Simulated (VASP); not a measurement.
# ZnS (F-43m) in VASP: single point with LDA

Aim: the single point of ZnS with LDA.

Everything below comes from runs of VASP 6.6.1. Logs are shortened: lines on timing, memory, paths and dates and some standing lists are left out, and cuts for length are marked.

### 1 The cell of the first run

It takes space group F-43m (No. 216, cubic). Conventional cell: a = 5.297 Å, b = 5.297 Å, c = 5.297 Å, α = 90.00°, β = 90.00°, γ = 90.00°. Within 3.0 Å of Zn (site symmetry -43m) lie 4 S at 2.29 Å. S (site symmetry -43m) has 4 Zn at 2.29 Å within 3.0 Å.

### 2 Single point, LDA

Contents of INCAR:

```
PREC = Accurate
ENCUT = 500
EDIFF = 1E-6
ISMEAR = 0
SIGMA = 0.02
LREAL = F
LASPH = T
NELM = 120
ALGO = Normal
ISIF = 2
LWAVE = F
LCHARG = F
NBANDS = 16
GGA_COMPAT = F
```

Contents of KPOINTS:

```
Automatic mesh
0
Gamma
  8 8 8
```

Contents of POSCAR:

```
ZnS
1.0
    0.0000000000      2.6484058459      2.6484058459
    2.6484058459      0.0000000000      2.6484058459
    2.6484058459      2.6484058459      0.0000000000
Zn S
1 1
Direct
    0.0000000000      0.0000000000      0.0000000000
    0.7500000000      0.7500000000      0.7500000000
```

Potentials or basis: VASP PAW LDA potentials, release 64 (Zn, S).

Started as:

```bash
> cat potpaw_LDA.64/Zn/POTCAR potpaw_LDA.64/S/POTCAR > POTCAR
> mpirun -np 1 vasp_std > vasp.out
```

OUTCAR:

```text
PREC = Accurate
   ENCUT = 500
   EDIFF = 1E-6
   ISMEAR = 0
   LREAL = F
   LASPH = T
   NELM = 120
   ISIF = 2

 ion  position               nearest neighbor table
   1  0.000  0.000  0.000-   2 2.29   2 2.29   2 2.29   2 2.29
   2  0.750  0.750  0.750-   1 2.29   1 2.29   1 2.29   1 2.29

  LATTYP: Found a face centered cubic cell.
 ALAT       =     5.2968116918

  Lattice vectors:

 A1 = (   0.0000000000,   2.6484058459,   2.6484058459)
 A2 = (   2.6484058459,   0.0000000000,   2.6484058459)
 A3 = (   2.6484058459,   2.6484058459,   0.0000000000)

Analysis of symmetry for initial positions (statically):
=====================================================================
 Subroutine PRICEL returns:
 Original cell was already a primitive cell.

 Routine SETGRP: Setting up the symmetry group for a
 face centered cubic supercell.

 Subroutine GETGRP returns: Found 24 space group operations
 (whereof 24 operations were pure point group operations)
 out of a pool of 48 trial point group operations.

The static configuration has the point symmetry T_d .

Analysis of symmetry for dynamics (positions and initial velocities):
=====================================================================
 Subroutine PRICEL returns:
 Original cell was already a primitive cell.

 Routine SETGRP: Setting up the symmetry group for a
 face centered cubic supercell.

 Subroutine GETGRP returns: Found 24 space group operations
 (whereof 24 operations were pure point group operations)
 out of a pool of 48 trial point group operations.

The dynamic configuration has the point symmetry T_d .

 Subroutine INISYM returns: Found 24 space group operations
 (whereof 24 operations are pure point group operations),
 and found     1 'primitive' translations

----------------------------------------------------------------------------------------

                                     Primitive cell

  volume of cell :      37.1521

  direct lattice vectors                    reciprocal lattice vectors
     0.000000000  2.648405846  2.648405846    -0.188792817  0.188792817  0.188792817
     2.648405846  0.000000000  2.648405846     0.188792817 -0.188792817  0.188792817
     2.648405846  2.648405846  0.000000000     0.188792817  0.188792817 -0.188792817

  length of vectors
     3.745411466  3.745411466  3.745411466     0.326998751  0.326998751  0.326998751

[... 79 lines left out ...]
   NELM   =    120;   NELMIN=  2; NELMDL= -5     # of ELM steps
   EDIFF  = 0.1E-05   stopping-criterion for ELM
   LREAL  =      F    real-space projection
   EDIFFG = 0.1E-04   stopping-criterion for IOM
   NSW    =      0    number of steps for IOM
   IBRION =     -1    ionic relax: 0-MD 1-quasi-New 2-CG
   NFREE  =      0    steps in history (QN), initial steepest desc. (CG)
   ISIF   =      2    stress and relaxation
   ISYM   =      2    0-nonsym 1-usesym 2-fastsym
   POTIM  = 0.5000    time-step for ionic-motion
   TEBEG  =    0.0;   TEEND  =   0.0 temperature during run
   PSTRESS=    0.0 pullay stress
   NELECT =      18.0000    total number of electrons
   NUPDOWN=      -1.0000    fix difference up-down
   EMIN   =  10.00;   EMAX   =-10.00  energy-range for DOS
   EFERMI =   0.00;   METHOD = LEGACY
   ISMEAR =     0;   SIGMA  =   0.02  broadening in eV -4-tet -1-fermi 0-gaus
   EFERMI_NEDOS =   21; number of points for ismear=-14 and -15
   IALGO  =     38    algorithm
   IMIX   =      4    mixing-type and parameters
     AMIX     =   0.40;   BMIX     =  1.00
     AMIX_MAG =   1.60;   BMIX_MAG =  1.00
  volume/ion in A,a.u.               =      18.58       125.36
  Fermi-wavevector in a.u.,A,eV,Ry     =   1.285793  2.429797 22.494025  1.653264
  Thomas-Fermi vector in A             =   2.417906
   LORBIT       =      0    0 simple, 1 ext, 2 COOP (PROOUT), +10 PAW based schemes
   GGA     = CA    functional components
   LHFCALC =     F    Hartree Fock is set to
   AEXX    =    0.0000 exact exchange contribution
   IVDW    =     0    specifies the selected vdW correction
   LEPSILON=     F    determine dielectric tensor
   LRPA    =     F    only Hartree local field effects (RPA)
 non-spin polarized calculation
 Gauss-broadening in eV      SIGMA  =   0.02
  energy-cutoff  :      500.00
  volume of cell :       37.15
 maximum number of plane-waves:       960
   NGX = 13   NGY = 13   NGZ = 13

 number of electron      18.0000014 magnetization

 Free energy of the ion-electron system (eV)
  ---------------------------------------------------
  ext. energy  EPLUGINS =         0.00000000
  ---------------------------------------------------
  free energy    TOTEN  =        -8.20739154 eV

  energy without entropy =       -8.20739154  energy(sigma->0) =       -8.20739154

 E-fermi :   2.6256     XC(G=0): -10.3163

 val. band max:        2.5136205640   @ k =   0.0000   0.0000   0.0000
 cond. band min:       4.6736189947   @ k =   0.0000   0.0000   0.0000
 fundamental gap:      2.1599984307
 Fermi energy:         2.6256256400

 k-point     1 :       0.0000    0.0000    0.0000
  band No.  band energies     occupation
      1     -11.0339      2.00000
      2      -4.2432      2.00000
      3      -4.2432      2.00000
      4      -4.2432      2.00000
      5      -3.6900      2.00000
      6      -3.6900      2.00000
[... 433 lines left out ...]
      3      -4.0413      2.00000
      4      -3.7638      2.00000
      5      -3.6767      2.00000
      6      -3.3779      2.00000
[... 8 lines left out ...]
     15      16.0522      0.00000
     16      16.9748      0.00000

 [... further k-points ...]

------------------------ aborting loop because EDIFF is reached ----------------------------------------

  FORCE on cell =-STRESS in cart. coord.  units (eV):
  Direction    XX          YY          ZZ          XY          YZ          ZX
  --------------------------------------------------------------------------------------
  -------------------------------------------------------------------------------------
  Total        0.0521909      0.0521909      0.0521909      0.0000000     -0.0000000      0.0000000
  in kB        2.2507231      2.2507231      2.2507231      0.0000000     -0.0000000      0.0000000
  external PRESSURE =       2.2507231 kB  Pullay stress =       0.0000000 kB

 VOLUME and BASIS-vectors are now :
 -----------------------------------------------------------------------------
  energy-cutoff  :      500.00
  volume of cell :       37.15
      direct lattice vectors                 reciprocal lattice vectors
     0.000000000  2.648405846  2.648405846    -0.188792817  0.188792817  0.188792817
     2.648405846  0.000000000  2.648405846     0.188792817 -0.188792817  0.188792817
     2.648405846  2.648405846  0.000000000     0.188792817  0.188792817 -0.188792817

 POSITION                                       TOTAL-FORCE (eV/Angst)
 -----------------------------------------------------------------------------------
      0.00000      0.00000      0.00000        -0.000000      0.000000     -0.000000
      3.97261      3.97261      3.97261         0.000000     -0.000000      0.000000
 -----------------------------------------------------------------------------------
    total drift:                               -0.000001     -0.000001     -0.000001

  FREE ENERGIE OF THE ION-ELECTRON SYSTEM (eV)
  ---------------------------------------------------
  free  energy   TOTEN  =        -8.2073915432 eV

  energy  without entropy=       -8.2073915432  energy(sigma->0) =       -8.20739154
```

OSZICAR:

```text
N       E                     dE             d eps       ncg     rms          rms(c)
DAV:   1     0.870578769632E+02    0.87058E+02   -0.87407E+03   928   0.133E+03
DAV:   2    -0.286274779836E+01   -0.89921E+02   -0.83925E+02  1016   0.259E+02
DAV:   3    -0.858725234585E+01   -0.57245E+01   -0.57023E+01  1144   0.651E+01
DAV:   4    -0.864510796868E+01   -0.57856E-01   -0.57844E-01  1152   0.679E+00
DAV:   5    -0.864575659949E+01   -0.64863E-03   -0.64861E-03  1176   0.692E-01    0.768E+00
DAV:   6    -0.824461477329E+01    0.40114E+00   -0.75243E-01  1360   0.317E+01    0.590E+00
DAV:   7    -0.821420207240E+01    0.30413E-01   -0.23427E-01  1176   0.502E+00    0.278E+00
DAV:   8    -0.820793110829E+01    0.62710E-02   -0.55720E-03  1344   0.132E+00    0.609E-01
DAV:   9    -0.820738113735E+01    0.54997E-03   -0.12074E-03  1160   0.256E-01    0.811E-02
DAV:  10    -0.820739594664E+01   -0.14809E-04   -0.10140E-04  1144   0.916E-02    0.303E-02
DAV:  11    -0.820739141524E+01    0.45314E-05   -0.13331E-05  1440   0.720E-02    0.545E-03
DAV:  12    -0.820739154320E+01   -0.12796E-06   -0.14144E-06   800   0.107E-02
   1 F= -.82073915E+01 E0= -.82073915E+01  d E =-.158328E-17
```

stdout:

```text
POSCAR found type information on POSCAR ZnS
 POSCAR found :  2 types and       2 ions
 scaLAPACK will be used
 LDA part: xc-table for (Slater(with rela. corr.)+CA(PZ))
 , standard interpolation
 POSCAR, INCAR and KPOINTS ok, starting setup
 FFT: planning ... GRIDC
 FFT: planning ... GRID_SOFT
 FFT: planning ... GRID
 WAVECAR not read
 entering main loop
```

Run time: 19 s. Hardware: 1 thread of Intel Xeon 8481C, shared host; peak memory 0.14 GiB.

What came out:

```
Free energy            : -8.2074 eV
Pressure               : 0.2 GPa
Band gap on the k mesh : 2.16 eV
```
